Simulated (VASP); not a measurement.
# Mg5NiS6 (P-31m) in VASP: relaxation of cell and atoms with PBE

Aim: the relaxation of cell and atoms of Mg5NiS6 with PBE.

Everything below comes from runs of VASP 6.6.1. Logs are shortened: lines on timing, memory, paths and dates and some standing lists are left out, and cuts for length are marked.

### 1 The cell of the first run

The structure is trigonal, space group P-31m (No. 162). Conventional cell: a = 6.286 Å, b = 6.286 Å, c = 6.084 Å, α = 90.00°, β = 90.00°, γ = 120.00°. Within 3.7 Å of Mg (site symmetry 32) lie 6 S at 2.63 Å and 8 Mg at 3.04 to 3.63 Å. Mg (site symmetry -3m) has 6 S at 2.58 Å and 2 Ni at 3.04 Å within 3.4 Å. Within 3.4 Å of Mg (site symmetry 32) lie 6 S at 2.58 Å and 2 Mg at 3.04 Å. Ni (site symmetry -3m) has 6 S at 2.53 Å and 2 Mg at 3.04 Å within 3.3 Å. S (site symmetry m) has 1 Ni at 2.53 Å and 5 Mg at 2.58 to 2.63 Å within 3.3 Å.

### 2 Relaxation of cell and atoms, PBE, collinear spin, ferromagnetic start

INCAR

```
SYSTEM = Mg5NiS6
  ALGO = Normal
  EDIFF = 1E-6
  EDIFFG = -0.01
  ENCUT = 600
  GGA = PE
  IBRION = 2
  ISIF = 3
  ISMEAR = 0
  ISPIN = 2
  KPAR = 4
  LASPH = .TRUE.
  LCHARG = .FALSE.
  LMAXMIX = 4
  LORBIT = 11
  LREAL = .FALSE.
  LWAVE = .FALSE.
  MAGMOM = 0 0 0 0 0 1.48 0 0 0 0 0 0
  NELM = 150
  NSW = 100
  PREC = Accurate
  SIGMA = 0.02
```

KPOINTS

```
k-points
0
G
  6 6 6
  0 0 0
```

POSCAR

```
Mg5NiS6
1.0
    6.2862256243      0.0000000000      0.0000000000
   -3.1431128121      5.4440310845      0.0000000000
    0.0000000000      0.0000000000      6.0841210981
Mg Ni S
5 1 6
Direct
    0.3333333333      0.6666666667      0.0000000000
    0.0000000000      0.0000000000      0.0000000000
    0.6666666667      0.3333333333      0.0000000000
    0.3333333333      0.6666666667      0.5000000000
    0.6666666667      0.3333333333      0.5000000000
    0.0000000000      0.0000000000      0.5000000000
    0.3263817542      0.0000000000      0.2566467375
    0.0000000000      0.3263817542      0.2566467375
    0.6736182458      0.6736182458      0.2566467375
    0.6736182458      0.0000000000      0.7433532625
    0.3263817542      0.3263817542      0.7433532625
    0.0000000000      0.6736182458      0.7433532625
```

Potentials or basis: VASP PAW PBE potentials, release 64 (Mg, Ni, S).

On the command line:

```console
> cat potpaw_PBE.64/Mg/POTCAR potpaw_PBE.64/Ni/POTCAR potpaw_PBE.64/S/POTCAR > POTCAR
> mpirun -np 4 vasp_std > vasp.out
```

OUTCAR:

```text
SYSTEM = Mg5NiS6
   EDIFF = 1E-6
   EDIFFG = -0.01
   ENCUT = 600
   GGA = PE
   IBRION = 2
   ISIF = 3
   ISMEAR = 0
   ISPIN = 2
   LASPH = .TRUE.
   LORBIT = 11
   LREAL = .FALSE.
   NELM = 150
   NSW = 100
   PREC = Accurate

 ion  position               nearest neighbor table
   1  0.333  0.667  0.000-   7 2.63  12 2.63   8 2.63  10 2.63  11 2.63   9 2.63   4 3.04   4 3.04
                             3 3.63   2 3.63   3 3.63   2 3.63   2 3.63   3 3.63
   2  0.000  0.000  0.000-   8 2.58  12 2.58  11 2.58   9 2.58   7 2.58  10 2.58   6 3.04   6 3.04
                             1 3.63   3 3.63   1 3.63   3 3.63   3 3.63   1 3.63
   3  0.667  0.333  0.000-  10 2.63   8 2.63  12 2.63   7 2.63   9 2.63  11 2.63   5 3.04   5 3.04
                             1 3.63   2 3.63   1 3.63   2 3.63   2 3.63   1 3.63
   4  0.333  0.667  0.500-   7 2.58  12 2.58   8 2.58  10 2.58  11 2.58   9 2.58   1 3.04   1 3.04
                             5 3.63   5 3.63   5 3.63
   5  0.667  0.333  0.500-  10 2.58   8 2.58  12 2.58   7 2.58   9 2.58  11 2.58   3 3.04   3 3.04
                             4 3.63   4 3.63   4 3.63
   6  0.000  0.000  0.500-   8 2.53  12 2.53  11 2.53   9 2.53   7 2.53  10 2.53   2 3.04   2 3.04

   7  0.326  0.000  0.257-   6 2.53   2 2.58   4 2.58   5 2.58   1 2.63   3 2.63
   8  0.000  0.326  0.257-   6 2.53   2 2.58   5 2.58   4 2.58   3 2.63   1 2.63
   9  0.674  0.674  0.257-   6 2.53   2 2.58   5 2.58   4 2.58   3 2.63   1 2.63
  10  0.674  0.000  0.743-   6 2.53   2 2.58   5 2.58   4 2.58   3 2.63   1 2.63
  11  0.326  0.326  0.743-   6 2.53   2 2.58   4 2.58   5 2.58   1 2.63   3 2.63
  12  0.000  0.674  0.743-   6 2.53   2 2.58   4 2.58   5 2.58   1 2.63   3 2.63

  LATTYP: Found a hexagonal cell.
 ALAT       =     6.2862256243
 C/A-ratio  =     0.9678496226

  Lattice vectors:

 A1 = (   6.2862256243,   0.0000000000,   0.0000000000)
 A2 = (  -3.1431128121,   5.4440310845,   0.0000000000)
 A3 = (   0.0000000000,   0.0000000000,   6.0841210981)

Analysis of symmetry for initial positions (statically):
=====================================================================
 Subroutine PRICEL returns:
 Original cell was already a primitive cell.

 Routine SETGRP: Setting up the symmetry group for a
 hexagonal supercell.

 Subroutine GETGRP returns: Found 12 space group operations
 (whereof 12 operations were pure point group operations)
 out of a pool of 24 trial point group operations.

The static configuration has the point symmetry D_3d.

Analysis of symmetry for dynamics (positions and initial velocities):
=====================================================================
 Subroutine PRICEL returns:
 Original cell was already a primitive cell.

 Routine SETGRP: Setting up the symmetry group for a
 hexagonal supercell.

 Subroutine GETGRP returns: Found 12 space group operations
 (whereof 12 operations were pure point group operations)
 out of a pool of 24 trial point group operations.

The dynamic configuration has the point symmetry D_3d.

Analysis of structural, dynamic, and magnetic symmetry:
=====================================================================
 Subroutine PRICEL returns:
 Original cell was already a primitive cell.

 Routine SETGRP: Setting up the symmetry group for a
 hexagonal supercell.

 Subroutine GETGRP returns: Found 12 space group operations
 (whereof 12 operations were pure point group operations)
 out of a pool of 24 trial point group operations.

The overall configuration has the point symmetry D_3d.

 Subroutine INISYM returns: Found 12 space group operations
 (whereof 12 operations are pure point group operations),
 and found     1 'primitive' translations

[... 178 lines left out ...]
  volume of cell :      208.21
      direct lattice vectors                 reciprocal lattice vectors
     6.286225624  0.000000000  0.000000000     0.159077968  0.091843708  0.000000000
    -3.143112812  5.444031084  0.000000000     0.000000000  0.183687416  0.000000000
     0.000000000  0.000000000  6.084121098     0.000000000  0.000000000  0.164362277

 POSITION                                       TOTAL-FORCE (eV/Angst)
 -----------------------------------------------------------------------------------
     -0.00000      3.62935      0.00000        -0.000000     -0.000000     -0.000000
      0.00000      0.00000      0.00000        -0.000000     -0.000000     -0.000000
      3.14311      1.81468      0.00000        -0.000000     -0.000000     -0.000000
     -0.00000      3.62935      3.04206        -0.000000     -0.000000     -0.000000
      3.14311      1.81468      3.04206        -0.000000     -0.000000     -0.000000
      0.00000      0.00000      3.04206        -0.000000     -0.000000     -0.000000
      2.05171      0.00000      1.56147         0.008017     -0.000000     -0.010008
     -1.02585      1.77683      1.56147        -0.004008      0.006943     -0.010008
      2.11726      3.66720      1.56147        -0.004008     -0.006943     -0.010008
      4.23452      0.00000      4.52265        -0.008017     -0.000000      0.010008
      1.02585      1.77683      4.52265         0.004008      0.006943      0.010008
     -2.11726      3.66720      4.52265         0.004008     -0.006943      0.010008
 -----------------------------------------------------------------------------------
    total drift:                                0.000000     -0.000000      0.000000

  FREE ENERGIE OF THE ION-ELECTRON SYSTEM (eV)
  ---------------------------------------------------
  free  energy   TOTEN  =       -51.6943056861 eV

  energy  without entropy=      -51.6943056861  energy(sigma->0) =      -51.69430569

--------------------------------------- Ionic step        2  -------------------------------------------

 number of electron      56.0000007 magnetization       2.0000003

 Free energy of the ion-electron system (eV)
  ---------------------------------------------------
  ext. energy  EPLUGINS =         0.00000000
  ---------------------------------------------------
  free energy    TOTEN  =       -51.69478383 eV

  energy without entropy =      -51.69478383  energy(sigma->0) =      -51.69478383

 E-fermi :   4.6514     XC(G=0):  -9.8774

 val. band max:        4.5306502744   @ k =   0.0000   0.0000   0.5000
 cond. band min:       5.0944382854   @ k =   0.5000  -0.0000   0.5000
 fundamental gap:      0.5637880110
 Fermi energy:         4.6514485585

 spin component 1

 k-point     1 :       0.0000    0.0000    0.0000
  band No.  band energies     occupation
      1      -8.8461      1.00000
      2      -7.5706      1.00000
      3      -7.1893      1.00000
      4      -7.1893      1.00000
      5      -7.1789      1.00000
      6      -7.1789      1.00000
[... 925 lines left out ...]
     35       9.6781      0.00000
     36       9.7679      0.00000

 [... further k-points ...]

 spin component 2

 k-point     1 :       0.0000    0.0000    0.0000
  band No.  band energies     occupation
      1      -8.7593      1.00000
      2      -7.4752      1.00000
      3      -7.0938      1.00000
      4      -7.0938      1.00000
      5      -7.0711      1.00000
      6      -7.0711      1.00000
[... 925 lines left out ...]
     35       9.7284      0.00000
     36       9.8484      0.00000

 [... further k-points ...]

------------------------ aborting loop because EDIFF is reached ----------------------------------------

  FORCE on cell =-STRESS in cart. coord.  units (eV):
  Direction    XX          YY          ZZ          XY          YZ          ZX
  --------------------------------------------------------------------------------------
  -------------------------------------------------------------------------------------
  Total        0.0858213      0.0858213      0.1078109      0.0000000      0.0000000      0.0000000
  in kB        0.6628372      0.6628372      0.8326730      0.0000000      0.0000000      0.0000000
  external PRESSURE =       0.7194491 kB  Pullay stress =       0.0000000 kB

 VOLUME and BASIS-vectors are now :
 -----------------------------------------------------------------------------
  energy-cutoff  :      600.00
  volume of cell :      207.44
      direct lattice vectors                 reciprocal lattice vectors
     6.278622868 -0.000000000  0.000000000     0.159270595  0.091954921 -0.000000000
    -3.139311434  5.437446904 -0.000000000     0.000000000  0.183909842  0.000000000
     0.000000000 -0.000000000  6.076300123     0.000000000  0.000000000  0.164573833

 POSITION                                       TOTAL-FORCE (eV/Angst)
 -----------------------------------------------------------------------------------
     -0.00000      3.62496      6.07630         0.000000     -0.000000      0.000000
      3.13931      5.43745      6.07630        -0.000000      0.000000      0.000000
      3.13931      1.81248      6.07630        -0.000000      0.000000      0.000000
     -0.00000      3.62496      3.03815         0.000000     -0.000000      0.000000
      3.13931      1.81248      3.03815         0.000000     -0.000000      0.000000
      3.13931      5.43745      3.03815         0.000000     -0.000000      0.000000
     -1.08970      5.43745      1.55898         0.005271     -0.000000     -0.005907
     -1.02481      1.77502      1.55898        -0.002636      0.004565     -0.005907
      2.11450      3.66243      1.55898        -0.002636     -0.004565     -0.005907
      1.08970      5.43745      4.51732        -0.005271      0.000000      0.005907
      1.02481      1.77502      4.51732         0.002636      0.004565      0.005907
     -2.11450      3.66243      4.51732         0.002636     -0.004565      0.005907
 -----------------------------------------------------------------------------------
    total drift:                                0.000000     -0.000000      0.000000

  FREE ENERGIE OF THE ION-ELECTRON SYSTEM (eV)
  ---------------------------------------------------
  free  energy   TOTEN  =       -51.6947838329 eV

  energy  without entropy=      -51.6947838329  energy(sigma->0) =      -51.69478383

 reached required accuracy - stopping structural energy minimisation

 total charge

# of ion       s       p       d       tot
------------------------------------------
    1        0.140   0.129   0.039   0.309
    2        0.139   0.137   0.045   0.320
    3        0.140   0.129   0.039   0.309
    4        0.143   0.138   0.044   0.326
    5        0.143   0.138   0.044   0.326
    6        0.318   0.328   8.220   8.867
    7        1.319   2.465   0.000   3.783
    8        1.319   2.465   0.000   3.783
    9        1.319   2.465   0.000   3.783
   10        1.319   2.465   0.000   3.783
   11        1.319   2.465   0.000   3.783
   12        1.319   2.465   0.000   3.783
--------------------------------------------------
tot          8.937  15.789   8.431  33.157

 magnetization (x)

# of ion       s       p       d       tot
------------------------------------------
    1        0.003   0.004   0.002   0.009
    2       -0.000   0.001   0.001   0.001
    3        0.003   0.004   0.002   0.009
    4       -0.000  -0.000   0.000  -0.001
    5       -0.000  -0.000   0.000  -0.001
    6        0.002   0.000   1.310   1.312
    7        0.006   0.060   0.000   0.066
    8        0.006   0.060   0.000   0.066
    9        0.006   0.060   0.000   0.066
   10        0.006   0.060   0.000   0.066
   11        0.006   0.060   0.000   0.066
   12        0.006   0.060   0.000   0.066
--------------------------------------------------
tot          0.046   0.370   1.314   1.729
```

Run time: 3.6 min. Hardware: 4 MPI ranks of Intel Xeon 6975P-C (Granite Rapids), shared host; peak memory 0.76 GiB.

What came out:

```yaml
Free_energy: -51.6948 eV
Relaxed_volume: 17.29 Å³/atom
Relaxed_cell: a = 6.279 Å, b = 6.279 Å, c = 6.076 Å, α = 90.00°, β = 90.00°, γ = 120.00°
Space_group_after_relaxing_to_0.1_Å: P-31m (No. 162)
Energy_gained_by_relaxing: 0.0 meV/atom
Ionic_steps: 2
Pressure_after_relaxing: 0.1 GPa
Largest_force_after_relaxing: 0.008 eV/Å
Band_gap_on_the_k_mesh: 0.56 eV (least direct gap 0.66 eV)
Net_moment: 2.00 μB per cell
Site_moments: Mg +0.01, +0.00, -0.00 (each value once); Ni +1.31; S +0.07 μB
Valence_electrons_inside_the_program's_atomic_spheres: Mg 0.31, 0.32, 0.33 (each value once); Ni 8.87; S 3.78
```

Forces on the atoms (eV/Å):
```
Mg   0.000  0.000  0.000
Mg   0.000  0.000  0.000
Mg   0.000  0.000  0.000
Mg   0.000  0.000  0.000
Mg   0.000  0.000  0.000
Ni   0.000  0.000  0.000
S    0.005  0.000 -0.006
S   -0.003  0.005 -0.006
S   -0.003 -0.005 -0.006
S   -0.005  0.000  0.006
S    0.003  0.005  0.006
S    0.003 -0.005  0.006
```

The path:
```tsv
step	energy change (eV)	largest force (eV/Å)	pressure (GPa)	volume (Å³)
1	0.0000	0.0128	-0.24	208.21
2	-0.0005	0.0079	0.07	207.44
```

Final structure:
```
Mg Ni S
1.0
     6.27862    0.00000    0.00000
    -3.13931    5.43745    0.00000
     0.00000    0.00000    6.07630
Mg Ni S
5 1 6
Direct
  0.33333 0.66667 0.00000
  0.00000 0.00000 0.00000
  0.66667 0.33333 0.00000
  0.33333 0.66667 0.50000
  0.66667 0.33333 0.50000
  0.00000 0.00000 0.50000
  0.32644 0.00000 0.25657
  0.00000 0.32644 0.25657
  0.67356 0.67356 0.25657
  0.67356 0.00000 0.74343
  0.32644 0.32644 0.74343
  0.00000 0.67356 0.74343
```

Levels at points of the mesh, in eV from the valence-band top:
Spin up:
```tsv
k point	band 25	band 26	band 27	band 28	band 29	band 30	band 31	band 32	band 33	band 34
(0.00, 0.00, 0.00)	-0.73	-0.56	-0.56	-0.44	-0.44	2.59	3.01	3.18	4.19	6.68
(0.50, 0.00, 0.00)	-1.25	-1.21	-0.89	-0.77	-0.15	3.65	4.04	4.50	5.00	5.05
(0.00, 0.00, 0.50)	-0.98	-0.79	-0.79	0.00	0.00	4.36	4.43	4.56	4.56	4.72
(0.50, 0.00, 0.50)	-1.59	-1.48	-1.21	-0.70	-0.57	3.42	3.56	4.76	4.77	4.82
```
Spin down:
| k point | band 23 | band 24 | band 25 | band 26 | band 27 | band 28 | band 29 | band 30 | band 31 | band 32 |
| --- | --- | --- | --- | --- | --- | --- | --- | --- | --- | --- |
| (0.00, 0.00, 0.00) | -0.78 | -0.78 | -0.65 | -0.46 | -0.46 | 0.69 | 0.69 | 2.72 | 3.05 | 3.23 |
| (0.50, 0.00, 0.00) | -1.17 | -1.12 | -1.08 | -0.97 | -0.51 | 0.62 | 1.11 | 3.76 | 4.14 | 4.55 |
| (0.00, 0.00, 0.50) | -1.02 | -0.69 | -0.69 | -0.68 | -0.68 | 1.17 | 1.17 | 4.40 | 4.51 | 4.64 |
| (0.50, 0.00, 0.50) | -1.56 | -1.48 | -1.08 | -0.80 | -0.68 | 0.56 | 0.78 | 3.53 | 3.61 | 4.80 |

Caveat: a cell with one magnetic atom can't hold antiferromagnetic order, which such compounds often take. A k mesh can miss the band edges.
